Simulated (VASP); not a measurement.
# V (P6_3/mmc) in VASP: notebook

The runs below take V through single point, relaxation of cell and atoms, with r2SCAN, PBE+D4.

Everything below comes from runs of VASP 6.6.1. Logs are shortened: lines on timing, memory, paths and dates and some standing lists are left out, and cuts for length are marked.

## (1) The cell of the first run

Symmetry: P6_3/mmc, No. 194, hexagonal system. The conventional cell has a = 2.587 Å, b = 2.587 Å, c = 4.692 Å, α = 90.00°, β = 90.00°, γ = 120.00°. V (site symmetry -6m2) has 12 V at 2.59 to 2.78 Å within 3.4 Å.

This isn't the form of V at room conditions, which is bcc.

## (2) Single point, r2SCAN, collinear spin, ferromagnetic start

Contents of POSCAR:

```
V
1.0
    2.5868150921      0.0000000000      0.0000000000
   -1.2934075460      2.2402475846      0.0000000000
    0.0000000000      0.0000000000      4.6916348032
V
2
Direct
    0.3333333333      0.6666666667      0.2500000000
    0.6666666667      0.3333333333      0.7500000000
```

Contents of INCAR.step1:

```
SYSTEM = V
  ALGO = Normal
  EDIFF = 1E-4
  ENCUT = 520
  GGA = PE
  ISMEAR = -1
  ISPIN = 2
  LASPH = .TRUE.
  LCHARG = .FALSE.
  LMAXMIX = 4
  LREAL = .FALSE.
  LWAVE = .TRUE.
  MAGMOM = 2 2
  NBANDS = 24
  NELM = 150
  PREC = Accurate
  SIGMA = 0.05
```

Contents of INCAR.step2:

```
SYSTEM = V
  ALGO = Normal
  EDIFF = 1E-6
  ENCUT = 520
  ISIF = 2
  ISMEAR = -1
  ISPIN = 2
  ISTART = 1
  LASPH = .TRUE.
  LCHARG = .TRUE.
  LELF = .TRUE.
  LMAXMIX = 4
  LMIXTAU = .TRUE.
  LORBIT = 11
  LREAL = .FALSE.
  LVHAR = .TRUE.
  LWAVE = .FALSE.
  MAGMOM = 2 2
  METAGGA = R2SCAN
  NBANDS = 24
  NELM = 150
  PREC = Accurate
  SIGMA = 0.05
```

Contents of KPOINTS:

```
k-points
0
G
  12 12 6
  0 0 0
```

Potentials or basis: VASP PAW PBE potentials, release 64 (V_sv).

The run is started by

```
$ cat potpaw_PBE.64/V_sv/POTCAR > POTCAR
$ cp INCAR.step1 INCAR
$ mpirun -np 1 vasp_std > vasp.out
$ cp INCAR.step2 INCAR
$ mpirun -np 1 vasp_std > vasp.out
```

OUTCAR:

```text
SYSTEM = V
   EDIFF = 1E-6
   ENCUT = 520
   ISIF = 2
   ISMEAR = -1
   ISPIN = 2
   ISTART = 1
   LASPH = .TRUE.
   LORBIT = 11
   LREAL = .FALSE.
   METAGGA = R2SCAN
   NELM = 150
   PREC = Accurate

 ion  position               nearest neighbor table
   1  0.333  0.667  0.250-   2 2.78   2 2.78   2 2.78   2 2.78   2 2.78   2 2.78
   2  0.667  0.333  0.750-   1 2.78   1 2.78   1 2.78   1 2.78   1 2.78   1 2.78

  LATTYP: Found a hexagonal cell.
 ALAT       =     2.5868150921
 C/A-ratio  =     1.8136722712

  Lattice vectors:

 A1 = (   2.5868150921,   0.0000000000,   0.0000000000)
 A2 = (  -1.2934075460,   2.2402475846,   0.0000000000)
 A3 = (   0.0000000000,   0.0000000000,   4.6916348032)

Analysis of symmetry for initial positions (statically):
=====================================================================
 Subroutine PRICEL returns:
 Original cell was already a primitive cell.

 Routine SETGRP: Setting up the symmetry group for a
 hexagonal supercell.

 Subroutine GETGRP returns: Found 24 space group operations
 (whereof 12 operations were pure point group operations)
 out of a pool of 24 trial point group operations.

The static configuration has the point symmetry D_3d.
 The point group associated with its full space group is D_6h.

Analysis of symmetry for dynamics (positions and initial velocities):
=====================================================================
 Subroutine PRICEL returns:
 Original cell was already a primitive cell.

 Routine SETGRP: Setting up the symmetry group for a
 hexagonal supercell.

 Subroutine GETGRP returns: Found 24 space group operations
 (whereof 12 operations were pure point group operations)
 out of a pool of 24 trial point group operations.

The dynamic configuration has the point symmetry D_3d.
 The point group associated with its full space group is D_6h.

Analysis of structural, dynamic, and magnetic symmetry:
=====================================================================
 Subroutine PRICEL returns:
 Original cell was already a primitive cell.

 Routine SETGRP: Setting up the symmetry group for a
 hexagonal supercell.

 Subroutine GETGRP returns: Found 24 space group operations
 (whereof 12 operations were pure point group operations)
 out of a pool of 24 trial point group operations.

The overall configuration has the point symmetry D_3d.
 The point group associated with its full space group is D_6h.

 Subroutine INISYM returns: Found 24 space group operations
 (whereof 12 operations are pure point group operations),
 and found     1 'primitive' translations

----------------------------------------------------------------------------------------

                                     Primitive cell

  volume of cell :      27.1885

  direct lattice vectors                    reciprocal lattice vectors
     2.586815092  0.000000000  0.000000000     0.386575756  0.223189617  0.000000000
    -1.293407546  2.240247585  0.000000000     0.000000000  0.446379234  0.000000000
     0.000000000  0.000000000  4.691634803     0.000000000  0.000000000  0.213145320

  length of vectors
     2.586815092  2.586815092  4.691634803     0.446379234  0.446379234  0.213145320

  position of ions in fractional coordinates (direct lattice)
     0.333333333  0.666666667  0.250000000
     0.666666667  0.333333333  0.750000000

  ion indices of the primitive-cell ions
   primitive index   ion index
                 1           1
                 2           2

----------------------------------------------------------------------------------------

 KPOINTS: k-points

Automatic generation of k-mesh.
 Grid dimensions read from file:
 generate k-points for:   12   12    6

 Generating k-lattice:

  Cartesian coordinates                     Fractional coordinates (reciprocal lattice)
     0.032214646  0.018599135  0.000000000     0.083333333  0.000000000  0.000000000
     0.000000000  0.037198269  0.000000000     0.000000000  0.083333333  0.000000000
     0.000000000  0.000000000  0.035524220     0.000000000  0.000000000  0.166666667

  Length of vectors
     0.037198269  0.037198269  0.035524220

  Shift w.r.t. Gamma in fractional coordinates (k-lattice)
     0.000000000  0.000000000  0.000000000

 Subroutine IBZKPT returns following result:
 ===========================================

 Found     76 irreducible k-points:

 Following reciprocal coordinates:
            Coordinates               Weight
  0.000000  0.000000  0.000000      1.000000
  0.083333  0.000000  0.000000      6.000000
  0.166667  0.000000  0.000000      6.000000
  0.250000  0.000000  0.000000      6.000000
  0.333333  0.000000  0.000000      6.000000
  0.416667  0.000000  0.000000      6.000000
[... 16 lines left out ...]
  0.250000  0.000000  0.166667     12.000000
  0.333333  0.000000  0.166667     12.000000
 [... further k-points ...]
   k-points           NKPTS =     76   k-points in BZ     NKDIM =     76   number of bands    NBANDS=     24
   number of dos      NEDOS =    301   number of ions     NIONS =      2
   total plane-waves  NPLWV =  14400
   dimension x,y,z NGX =    20 NGY =   20 NGZ =   36
   dimension x,y,z NGXF=    40 NGYF=   40 NGZF=   72
   ions per type =               2
   NGX,Y,Z   is equivalent  to a cutoff of  12.85, 12.85, 12.76 a.u.
   NGXF,Y,Z  is equivalent  to a cutoff of  25.71, 25.71, 25.51 a.u.
 SYSTEM =  V
   PREC   = accura    normal or accurate (medium, high low for compatibility)
   ISTART =      1    job   : 0-new  1-cont  2-samecut
   ICHARG =      0    charge: 1-file 2-atom 10-const
   ISPIN  =      2    spin polarized calculation?
   LNONCOLLINEAR =      F non collinear calculations
   LSORBIT =      F    spin-orbit coupling
   LASPH  =      T    aspherical Exc in radial PAW
   ENCUT  =  520.0 eV  38.22 Ry    6.18 a.u.   4.81  4.81  8.72*2*pi/ulx,y,z
   NELM   =    150;   NELMIN=  2; NELMDL=  0     # of ELM steps
   EDIFF  = 0.1E-05   stopping-criterion for ELM
   LREAL  =      F    real-space projection
   EDIFFG = 0.1E-04   stopping-criterion for IOM
   NSW    =      0    number of steps for IOM
   IBRION =     -1    ionic relax: 0-MD 1-quasi-New 2-CG
   NFREE  =      0    steps in history (QN), initial steepest desc. (CG)
   ISIF   =      2    stress and relaxation
   ISYM   =      2    0-nonsym 1-usesym 2-fastsym
   POTIM  = 0.5000    time-step for ionic-motion
   TEBEG  =    0.0;   TEEND  =   0.0 temperature during run
   PSTRESS=    0.0 pullay stress
   NELECT =      26.0000    total number of electrons
   NUPDOWN=      -1.0000    fix difference up-down
   EMIN   =  10.00;   EMAX   =-10.00  energy-range for DOS
   EFERMI =   0.00;   METHOD = LEGACY
   ISMEAR =    -1;   SIGMA  =   0.05  broadening in eV -4-tet -1-fermi 0-gaus
   EFERMI_NEDOS =   21; number of points for ismear=-14 and -15
   IALGO  =     38    algorithm
   IMIX   =      4    mixing-type and parameters
     AMIX     =   0.40;   BMIX     =  1.00
     AMIX_MAG =   1.60;   BMIX_MAG =  1.00
  volume/ion in A,a.u.               =      13.59        91.74
  Fermi-wavevector in a.u.,A,eV,Ry     =   1.612888  3.047915 35.394279  2.601406
  Thomas-Fermi vector in A             =   2.708045
   LORBIT       =     11    0 simple, 1 ext, 2 COOP (PROOUT), +10 PAW based schemes
   METAGGA = R2SCAN    functional components
   LHFCALC =     F    Hartree Fock is set to
   AEXX    =    0.0000 exact exchange contribution
   IVDW    =     0    specifies the selected vdW correction
   LEPSILON=     F    determine dielectric tensor
   LRPA    =     F    only Hartree local field effects (RPA)
 spin polarized calculation
  energy-cutoff  :      520.00
  volume of cell :       27.19
 maximum number of plane-waves:       744
 NGX is ok and might be reduce to    20

 number of electron      26.0000017 magnetization       0.0000045

 Free energy of the ion-electron system (eV)
  ---------------------------------------------------
  ext. energy  EPLUGINS =         0.00000000
  ---------------------------------------------------
  free energy    TOTEN  =       -27.73738689 eV

  energy without entropy =      -27.71142927  energy(sigma->0) =      -27.72440808

 E-fermi :   9.9499     XC(G=0): -13.9844

 val. band max:        9.9354273570   @ k =   0.0833   0.0833   0.5000
 cond. band min:       9.9890763969   @ k =   0.3333   0.0833   0.1667
 fundamental gap:      0.0536490399
 Fermi energy:         9.9499419991

 spin component 1

 k-point     1 :       0.0000    0.0000    0.0000
  band No.  band energies     occupation
      1     -56.6760      1.00000
      2     -56.5538      1.00000
      3     -29.6664      1.00000
      4     -28.9571      1.00000
      5     -28.8334      1.00000
      6     -28.8333      1.00000
[... 16 lines left out ...]
     23      28.8295      0.00000
     24      31.1979      0.00000

 k-point     2 :       0.0833    0.0000    0.0000
  band No.  band energies     occupation
      1     -56.6620      1.00000
      2     -56.5435      1.00000
      3     -29.6454      1.00000
      4     -28.9581      1.00000
      5     -28.8985      1.00000
      6     -28.8505      1.00000
[... 16 lines left out ...]
     23      28.7960      0.00000
     24      31.0088      0.00000

 k-point     3 :       0.1667    0.0000    0.0000
  band No.  band energies     occupation
      1     -56.6233      1.00000
      2     -56.5155      1.00000
      3     -29.5860      1.00000
      4     -29.0764      1.00000
      5     -29.0141      1.00000
      6     -28.9627      1.00000
[... 16 lines left out ...]
     23      29.6321      0.00000
     24      30.4999      0.00000
[... 514 lines left out ...]
 k-point    23 :       0.2500    0.0000    0.1667
  band No.  band energies     occupation
      1     -56.5630      1.00000
      2     -56.4843      1.00000
      3     -29.4862      1.00000
      4     -29.3014      1.00000
      5     -29.2586      1.00000
      6     -28.9949      1.00000
[... 16 lines left out ...]
     23      27.8456      0.00000
     24      29.2252      0.00000

 k-point    24 :       0.3333    0.0000    0.1667
  band No.  band energies     occupation
      1     -56.5077      1.00000
      2     -56.4472      1.00000
      3     -29.5782      1.00000
      4     -29.4972      1.00000
      5     -29.3433      1.00000
      6     -29.0130      1.00000
[... 16 lines left out ...]
     23      25.6154      0.00000
     24      28.0886      0.00000

 [... further k-points ...]

 spin component 2

 k-point     1 :       0.0000    0.0000    0.0000
  band No.  band energies     occupation
      1     -56.6760      1.00000
      2     -56.5538      1.00000
      3     -29.6664      1.00000
      4     -28.9571      1.00000
      5     -28.8334      1.00000
      6     -28.8333      1.00000
[... 16 lines left out ...]
     23      28.8296      0.00000
     24      31.1979      0.00000

 k-point     2 :       0.0833    0.0000    0.0000
  band No.  band energies     occupation
      1     -56.6620      1.00000
      2     -56.5435      1.00000
      3     -29.6454      1.00000
      4     -28.9581      1.00000
      5     -28.8985      1.00000
      6     -28.8505      1.00000
[... 16 lines left out ...]
     23      28.7960      0.00000
     24      31.0088      0.00000

 k-point     3 :       0.1667    0.0000    0.0000
  band No.  band energies     occupation
      1     -56.6233      1.00000
      2     -56.5155      1.00000
      3     -29.5860      1.00000
      4     -29.0764      1.00000
      5     -29.0141      1.00000
      6     -28.9627      1.00000
[... 16 lines left out ...]
     23      29.6321      0.00000
     24      30.4999      0.00000
[... 514 lines left out ...]
 k-point    23 :       0.2500    0.0000    0.1667
  band No.  band energies     occupation
      1     -56.5630      1.00000
      2     -56.4843      1.00000
      3     -29.4862      1.00000
      4     -29.3014      1.00000
      5     -29.2586      1.00000
      6     -28.9949      1.00000
[... 16 lines left out ...]
     23      27.8456      0.00000
     24      29.2252      0.00000

 k-point    24 :       0.3333    0.0000    0.1667
  band No.  band energies     occupation
      1     -56.5077      1.00000
      2     -56.4472      1.00000
      3     -29.5782      1.00000
      4     -29.4972      1.00000
      5     -29.3433      1.00000
      6     -29.0130      1.00000
[... 16 lines left out ...]
     23      25.6154      0.00000
     24      28.0886      0.00000

 [... further k-points ...]

------------------------ aborting loop because EDIFF is reached ----------------------------------------

  FORCE on cell =-STRESS in cart. coord.  units (eV):
  Direction    XX          YY          ZZ          XY          YZ          ZX
  --------------------------------------------------------------------------------------
  -------------------------------------------------------------------------------------
  Total        0.2544021      0.2544021      0.0124612      0.0000000      0.0000000      0.0000000
  in kB       14.9915177     14.9915177      0.7343166      0.0000000      0.0000000      0.0000000
  external PRESSURE =      10.2391173 kB  Pullay stress =       0.0000000 kB

 VOLUME and BASIS-vectors are now :
 -----------------------------------------------------------------------------
  energy-cutoff  :      520.00
  volume of cell :       27.19
      direct lattice vectors                 reciprocal lattice vectors
     2.586815092  0.000000000  0.000000000     0.386575756  0.223189617  0.000000000
    -1.293407546  2.240247585  0.000000000     0.000000000  0.446379234  0.000000000
     0.000000000  0.000000000  4.691634803     0.000000000  0.000000000  0.213145320

 POSITION                                       TOTAL-FORCE (eV/Angst)
 -----------------------------------------------------------------------------------
     -0.00000      1.49350      1.17291         0.000000     -0.000000      0.000000
      1.29341      0.74675      3.51873        -0.000000      0.000000      0.000000
 -----------------------------------------------------------------------------------
    total drift:                               -0.000000      0.000000     -0.000000

  FREE ENERGIE OF THE ION-ELECTRON SYSTEM (eV)
  ---------------------------------------------------
  free  energy   TOTEN  =       -27.7373868937 eV

  energy  without entropy=      -27.7114292746  energy(sigma->0) =      -27.72440808

 total charge

# of ion       s       p       d       tot
------------------------------------------
    1        2.346   6.227   3.063  11.636
    2        2.346   6.227   3.063  11.636
--------------------------------------------------
tot          4.692  12.454   6.125  23.271

 magnetization (x)

# of ion       s       p       d       tot
------------------------------------------
    1        0.000   0.000   0.000   0.000
    2        0.000   0.000   0.000   0.000
--------------------------------------------------
tot          0.000   0.000   0.000   0.000
```

Wall time 4.8 min (1 thread of Intel Xeon Platinum 8259CL at 2.50GHz (Skylake/Cascade Lake), shared host); peak memory 0.2 GiB.

What came out:

```yaml
Free_energy: -27.7374 eV
Pressure: 1.0 GPa
Band_gap_on_the_k_mesh: zero (filled and empty bands overlap)
Net_moment: 0.00 μB per cell
Valence_electrons_inside_the_program's_atomic_spheres: V 11.64
```

Stress tensor (GPa, compression positive):
```
1.50 0.00 0.00
0.00 1.50 0.00
0.00 0.00 0.07
```

Levels at points of the mesh, in eV from the Fermi level:
Spin up:
```csv
k point,band 11,band 12,band 13,band 14,band 15,band 16
"(0.00, 0.00, 0.00)",-0.67,-0.47,0.39,0.39,0.72,0.72
"(0.50, 0.00, 0.00)",-2.88,-0.34,-0.31,0.28,0.81,3.30
"(0.00, 0.00, 0.50)",-1.19,-1.19,0.43,0.43,0.43,0.43
"(0.50, 0.00, 0.50)",-1.94,-1.94,1.62,1.62,1.91,1.91
```
Spin down:
| k point | band 9 | band 10 | band 11 | band 12 | band 13 | band 14 | band 15 | band 16 | band 17 | band 18 |
| --- | --- | --- | --- | --- | --- | --- | --- | --- | --- | --- |
| (0.00, 0.00, 0.00) | -7.41 | -3.75 | -0.67 | -0.47 | 0.39 | 0.39 | 0.72 | 0.72 | 2.11 | 2.11 |
| (0.50, 0.00, 0.00) | -3.19 | -3.09 | -2.88 | -0.34 | -0.31 | 0.28 | 0.81 | 3.30 | 3.76 | 3.88 |
| (0.00, 0.00, 0.50) | -5.53 | -5.53 | -1.19 | -1.19 | 0.43 | 0.43 | 0.43 | 0.43 | 2.81 | 2.81 |
| (0.50, 0.00, 0.50) | -3.49 | -3.49 | -1.94 | -1.94 | 1.62 | 1.62 | 1.91 | 1.91 | 3.83 | 3.83 |

Caveat: the moments typed at the start vanished in this run; the PAW data sets were made with another functional, which shifts forces and pressure a little.

## (3) Single point, r2SCAN, collinear spin, ferromagnetic start

This run uses another cell than the first one, of 13.87 Å³/atom.

Contents of POSCAR:

```
V
1.0
    2.6042941027      0.0000000000      0.0000000000
   -1.3021470513      2.2553848518      0.0000000000
    0.0000000000      0.0000000000      4.7233360000
V
2
Direct
    0.3333333333      0.6666666667      0.2500000000
    0.6666666667      0.3333333333      0.7500000000
```

Contents of INCAR.step1:

```
PREC = Accurate
ENCUT = 520
ISMEAR = -1
SIGMA = 0.05
LREAL = F
LASPH = T
NELM = 150
ISPIN = 2
MAGMOM = 2 2
LMAXMIX = 4
NBANDS = 24
GGA = PE
ALGO = Normal
EDIFF = 1E-4
LWAVE = T
LCHARG = F
```

Contents of INCAR.step2:

```
PREC = Accurate
ENCUT = 520
EDIFF = 1E-6
ISMEAR = -1
SIGMA = 0.05
LREAL = F
LASPH = T
NELM = 150
ALGO = Normal
ISIF = 2
LWAVE = F
LCHARG = F
ISPIN = 2
MAGMOM = 2 2
LORBIT = 11
LMAXMIX = 4
METAGGA = R2SCAN
LMIXTAU = T
NBANDS = 24
ISTART = 1
```

Contents of KPOINTS:

```
Automatic mesh
0
Gamma
  12 12 6
```

Potentials or basis: VASP PAW PBE potentials, release 64 (V_sv).

The run is started by

```
$ cat potpaw_PBE.64/V_sv/POTCAR > POTCAR
$ cp INCAR.step1 INCAR
$ mpirun -np 1 vasp_std > vasp.out
$ cp INCAR.step2 INCAR
$ mpirun -np 1 vasp_std > vasp.out
```

It took 5.1 min on 1 thread of Intel Xeon Platinum 8259CL at 2.50GHz (Skylake/Cascade Lake), shared host; peak memory 0.2 GiB.

Results (log left out):

| Quantity | Value |
| --- | --- |
| Free energy | -27.7348 eV |
| Pressure | -2.6 GPa |
| Band gap on the k mesh | zero (filled and empty bands overlap) |
| Net moment | 0.00 μB per cell |
| Valence electrons inside the program's atomic spheres | V 11.60 |

Stress tensor (GPa, compression positive):
```
-2.13  0.00  0.00
 0.00 -2.13  0.00
 0.00  0.00 -3.55
```

Levels at points of the mesh, in eV from the Fermi level:
Spin up:
```tsv
k point	band 9	band 10	band 11	band 12	band 13	band 14	band 15	band 16	band 17	band 18
(0.00, 0.00, 0.00)	-7.36	-3.70	-0.65	-0.50	0.39	0.39	0.71	0.71	2.07	2.07
(0.50, 0.00, 0.00)	-3.11	-3.04	-2.79	-0.36	-0.30	0.27	0.80	3.22	3.67	3.78
(0.00, 0.00, 0.50)	-5.51	-5.51	-1.16	-1.16	0.43	0.43	0.43	0.43	2.75	2.75
(0.50, 0.00, 0.50)	-3.41	-3.41	-1.88	-1.88	1.56	1.56	1.87	1.87	3.73	3.73
```
Spin down:
```csv
k point,band 11,band 12,band 13,band 14,band 15,band 16
"(0.00, 0.00, 0.00)",-0.65,-0.50,0.39,0.39,0.71,0.71
"(0.50, 0.00, 0.00)",-2.79,-0.36,-0.30,0.27,0.80,3.22
"(0.00, 0.00, 0.50)",-1.16,-1.16,0.43,0.43,0.43,0.43
"(0.50, 0.00, 0.50)",-1.88,-1.88,1.56,1.56,1.87,1.87
```

Caveat: the moments typed at the start vanished in this run; the PAW data sets were made with another functional, which shifts forces and pressure a little.

(Part 1 of 2 ends here.)

The gap in the log of VASP goes by the Fermi energy; the results here count the filled bands.